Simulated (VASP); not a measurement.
# CO2 (P4_2/mnm) in VASP: relaxation of cell and atoms with PBEsol

Aim: the relaxation of cell and atoms of CO2 with PBEsol.

Program: VASP 6.6.1. These are calculated values, not measurements. Logs are shortened: lines on timing, memory, paths and dates and some standing lists are left out, and cuts for length are marked.

## 1. The cell of the first run

It takes space group P4_2/mnm (No. 136, tetragonal). The conventional cell has a = 4.595 Å, b = 4.595 Å, c = 4.785 Å, α = 90.00°, β = 90.00°, γ = 90.00°. Within 1.6 Å of C (site symmetry mmm) lie 2 O at 1.17 Å. O (site symmetry m2m) has 1 C at 1.17 Å within 1.6 Å.

## 2. Relaxation of cell and atoms, PBEsol

Input file INCAR:

```
SYSTEM = CO2
PREC = Accurate
ENCUT = 1340
EDIFF = 1E-7
ISMEAR = 0
SIGMA = 0.02
LREAL = .False.
LASPH = .True.
NELM = 120
ALGO = Normal
ISIF = 3
LWAVE = .False.
LCHARG = .False.
GGA = PS
IBRION = 2
NSW = 100
EDIFFG = -0.005
GGA_COMPAT = .False.
NELMIN = 4
```

Input file KPOINTS:

```
regular mesh
0
Gamma
  6 6 6
  0 0 0
```

Input file POSCAR:

```
CO2
1.0
    4.5946341885      0.0000000000      0.0000000000
    0.0000000000      4.5946341885      0.0000000000
    0.0000000000      0.0000000000      4.7848069164
C O
2 4
Direct
    0.5000000000      0.5000000000      0.5000000000
    0.0000000000      0.0000000000      0.0000000000
    0.3203915717      0.6796084283      0.5000000000
    0.6796084283      0.3203915717      0.5000000000
    0.1796084283      0.1796084283      0.0000000000
    0.8203915717      0.8203915717      0.0000000000
```

Potentials or basis: VASP PAW PBE potentials, release 64 (C_h, O_h).

The run is started by

```
cat potpaw_PBE.64/C_h/POTCAR potpaw_PBE.64/O_h/POTCAR > POTCAR
mpirun -np 1 vasp_std > vasp.out
```

OUTCAR:

```text
SYSTEM = CO2
   PREC = Accurate
   ENCUT = 1340
   EDIFF = 1E-7
   ISMEAR = 0
   LREAL = .False.
   LASPH = .True.
   NELM = 120
   ISIF = 3
   GGA = PS
   IBRION = 2
   NSW = 100
   EDIFFG = -0.005
   NELMIN = 4

 ion  position               nearest neighbor table
   1  0.500  0.500  0.500-   3 1.17   4 1.17
   2  0.000  0.000  0.000-   5 1.17   6 1.17
   3  0.320  0.680  0.500-   1 1.17
   4  0.680  0.320  0.500-   1 1.17
   5  0.180  0.180  0.000-   2 1.17
   6  0.820  0.820  0.000-   2 1.17

  LATTYP: Found a simple tetragonal cell.
 ALAT       =     4.5946341885
 C/A-ratio  =     1.0413901782

  Lattice vectors:

 A1 = (   4.5946341885,   0.0000000000,   0.0000000000)
 A2 = (   0.0000000000,   4.5946341885,   0.0000000000)
 A3 = (   0.0000000000,   0.0000000000,   4.7848069164)

Analysis of symmetry for initial positions (statically):
=====================================================================
 Subroutine PRICEL returns:
 Original cell was already a primitive cell.

 Routine SETGRP: Setting up the symmetry group for a
 simple tetragonal supercell.

 Subroutine GETGRP returns: Found 16 space group operations
 (whereof  8 operations were pure point group operations)
 out of a pool of 16 trial point group operations.

The static configuration has the point symmetry D_2h.
 The point group associated with its full space group is D_4h.

Analysis of symmetry for dynamics (positions and initial velocities):
=====================================================================
 Subroutine PRICEL returns:
 Original cell was already a primitive cell.

 Routine SETGRP: Setting up the symmetry group for a
 simple tetragonal supercell.

 Subroutine GETGRP returns: Found 16 space group operations
 (whereof  8 operations were pure point group operations)
 out of a pool of 16 trial point group operations.

The dynamic configuration has the point symmetry D_2h.
 The point group associated with its full space group is D_4h.

 Subroutine INISYM returns: Found 16 space group operations
 (whereof  8 operations are pure point group operations),
 and found     1 'primitive' translations

----------------------------------------------------------------------------------------

                                     Primitive cell

[... 118 lines left out ...]
     AMIX_MAG =   1.60;   BMIX_MAG =  1.00
  volume/ion in A,a.u.               =      16.84       113.61
  Fermi-wavevector in a.u.,A,eV,Ry     =   1.116013  2.108959 16.945863  1.245486
  Thomas-Fermi vector in A             =   2.252623
   LORBIT       =      0    0 simple, 1 ext, 2 COOP (PROOUT), +10 PAW based schemes
   GGA     = PS    functional components
   LHFCALC =     F    Hartree Fock is set to
   AEXX    =    0.0000 exact exchange contribution
   IVDW    =     0    specifies the selected vdW correction
   LEPSILON=     F    determine dielectric tensor
   LRPA    =     F    only Hartree local field effects (RPA)
 conjugate gradient relaxation of ions
 non-spin polarized calculation
 Gauss-broadening in eV      SIGMA  =   0.02
  energy-cutoff  :     1340.00
  volume of cell :      101.01
 maximum number of plane-waves:     11332
 NGX is ok and might be reduce to    56

--------------------------------------- Ionic step        1  -------------------------------------------

 number of electron      32.0000002 magnetization

 Free energy of the ion-electron system (eV)
  ---------------------------------------------------
  ext. energy  EPLUGINS =         0.00000000
  ---------------------------------------------------
  free energy    TOTEN  =       -48.17085370 eV

  energy without entropy =      -48.17085370  energy(sigma->0) =      -48.17085370

------------------------ aborting loop because EDIFF is reached ----------------------------------------

  FORCE on cell =-STRESS in cart. coord.  units (eV):
  Direction    XX          YY          ZZ          XY          YZ          ZX
  --------------------------------------------------------------------------------------
  -------------------------------------------------------------------------------------
  Total        0.0438399      0.0438399     -0.1807350      0.0000000      0.0000000      0.0000000
  in kB        0.6953668      0.6953668     -2.8667282      0.0000000      0.0000000      0.0000000
  external PRESSURE =      -0.4919982 kB  Pullay stress =       0.0000000 kB
[... 101 lines left out ...]
  FREE ENERGIE OF THE ION-ELECTRON SYSTEM (eV)
  ---------------------------------------------------
  free  energy   TOTEN  =       -48.1709923397 eV

  energy  without entropy=      -48.1709923397  energy(sigma->0) =      -48.17099234

[... ionic steps 4 to 7 ...]

--------------------------------------- Ionic step        8  -------------------------------------------

 number of electron      31.9999999 magnetization

------------------------ aborting loop because EDIFF is reached ----------------------------------------
[... 75 lines left out ...]
--------------------------------------- Ionic step       10  -------------------------------------------

 number of electron      31.9999999 magnetization

 Free energy of the ion-electron system (eV)
  ---------------------------------------------------
  ext. energy  EPLUGINS =         0.00000000
  ---------------------------------------------------
  free energy    TOTEN  =       -48.17638837 eV

  energy without entropy =      -48.17638837  energy(sigma->0) =      -48.17638837

 E-fermi :  -3.3174     XC(G=0):  -7.6421

 val. band max:       -3.4912600736   @ k =   0.5000   0.5000   0.5000
 cond. band min:       3.1032799070   @ k =   0.0000   0.0000   0.0000
 fundamental gap:      6.5945399805
 Fermi energy:        -3.3174463140

 k-point     1 :       0.0000    0.0000    0.0000
  band No.  band energies     occupation
      1     -23.9251      2.00000
      2     -23.7075      2.00000
      3     -22.7904      2.00000
      4     -22.7904      2.00000
      5      -8.8134      2.00000
      6      -8.5298      2.00000
[... 541 lines left out ...]
     19       5.0572      0.00000
     20       5.0572      0.00000

 [... further k-points ...]

------------------------ aborting loop because EDIFF is reached ----------------------------------------

  FORCE on cell =-STRESS in cart. coord.  units (eV):
  Direction    XX          YY          ZZ          XY          YZ          ZX
  --------------------------------------------------------------------------------------
  -------------------------------------------------------------------------------------
  Total       -0.0011851     -0.0011851     -0.0037482      0.0000000      0.0000000      0.0000000
  in kB       -0.0200671     -0.0200671     -0.0634656      0.0000000      0.0000000      0.0000000
  external PRESSURE =      -0.0345333 kB  Pullay stress =       0.0000000 kB
[... 21 lines left out ...]
  FREE ENERGIE OF THE ION-ELECTRON SYSTEM (eV)
  ---------------------------------------------------
  free  energy   TOTEN  =       -48.1763883721 eV

  energy  without entropy=      -48.1763883721  energy(sigma->0) =      -48.17638837

 reached required accuracy - stopping structural energy minimisation
```

OSZICAR:

```text
N       E                     dE             d eps       ncg     rms          rms(c)
DAV:   1     0.387959357362E+03    0.38796E+03   -0.26090E+04  1600   0.300E+03
[... 97 lines left out ...]
DAV:   3    -0.481764543627E+02    0.62053E-02   -0.22029E-02  1796   0.114E+00    0.113E-01
DAV:   4    -0.481763950489E+02    0.59314E-04   -0.10152E-03  1952   0.284E-01    0.469E-02
DAV:   5    -0.481763943067E+02    0.74224E-06   -0.18127E-04  1868   0.113E-01    0.221E-02
DAV:   6    -0.481763871066E+02    0.72001E-05   -0.53907E-05  1828   0.605E-02    0.434E-03
DAV:   7    -0.481763881292E+02   -0.10226E-05   -0.31930E-06  2248   0.141E-02    0.225E-03
DAV:   8    -0.481763882841E+02   -0.15490E-06   -0.28075E-07  1524   0.505E-03    0.596E-04
DAV:   9    -0.481763883721E+02   -0.87992E-07   -0.84998E-08  1188   0.255E-03
  10 F= -.48176388E+02 E0= -.48176388E+02  d E =-.217845E-04
```

CONTCAR:

```text
CO2
   1.00000000000000
     4.5208079587639727    0.0000000000000000    0.0000000000000000
     0.0000000000000000    4.5208079587639727    0.0000000000000000
     0.0000000000000000    0.0000000000000000    4.6297501631489224
  C               O
     2     4
Direct
     0.5000000000000000    0.5000000000000000    0.5000000000000000
     0.0000000000000000    0.0000000000000000    0.0000000000000000
     0.3173834640192711    0.6826165359807289    0.5000000000000000
     0.6826165359807289    0.3173834640192711    0.5000000000000000
     0.1826165359807289    0.1826165359807289    0.0000000000000000
     0.8173834640192711    0.8173834640192711    0.0000000000000000

  0.00000000E+00  0.00000000E+00  0.00000000E+00
  0.00000000E+00  0.00000000E+00  0.00000000E+00
  0.00000000E+00  0.00000000E+00  0.00000000E+00
  0.00000000E+00  0.00000000E+00  0.00000000E+00
  0.00000000E+00  0.00000000E+00  0.00000000E+00
  0.00000000E+00  0.00000000E+00  0.00000000E+00
```

It took 26 min on 1 thread of Intel Xeon Platinum 8375C at 2.90GHz (Ice Lake), shared host; peak memory 0.65 GiB.

What came out:

* Free energy: -48.1764 eV
* Relaxed volume: 15.77 Å³/atom
* Relaxed cell: a = 4.521 Å, b = 4.521 Å, c = 4.630 Å, α = 90.00°, β = 90.00°, γ = 90.00°
* Space group after relaxing (to 0.1 Å): P4_2/mnm (No. 136)
* Energy gained by relaxing: 0.9 meV/atom
* Ionic steps: 10
* Pressure after relaxing: 0.0 GPa
* Band gap on the k mesh: 6.59 eV (least direct gap 6.82 eV)

The path:
| step | energy change (eV) | largest force (eV/Å) | pressure (GPa) | volume (Å³) |
| --- | --- | --- | --- | --- |
| 1 | 0.0000 | 0.0756 | -0.05 | 101.01 |
| 2 | 0.0021 | 0.3471 | -1.08 | 100.93 |
| 3 | -0.0001 | 0.0097 | -0.26 | 101.00 |
| 4 | -0.0007 | 0.0090 | -0.24 | 100.63 |
| 5 | -0.0021 | 0.0045 | -0.20 | 99.55 |
| 6 | -0.0044 | 0.0076 | -0.10 | 97.41 |
| 7 | -0.0052 | 0.0437 | 0.18 | 93.21 |
| 8 | -0.0055 | 0.0332 | 0.08 | 94.65 |
| 9 | 0.0079 | 0.8223 | -2.14 | 93.84 |
| 10 | -0.0055 | 0.0002 | 0.00 | 94.62 |

Final structure:
```
CELL_PARAMETERS angstrom
4.52081 0.00000 0.00000
0.00000 4.52081 0.00000
0.00000 0.00000 4.62975
ATOMIC_POSITIONS crystal
C 0.50000 0.50000 0.50000
C 0.00000 0.00000 0.00000
O 0.31738 0.68262 0.50000
O 0.68262 0.31738 0.50000
O 0.18262 0.18262 0.00000
O 0.81738 0.81738 0.00000
```

Caveat: this functional lacks dispersion, which holds the molecules together, so the pressure and a relaxed volume are unreliable; the PAW data sets were made with another functional, which shifts forces and pressure a little. A k mesh can miss the band edges.
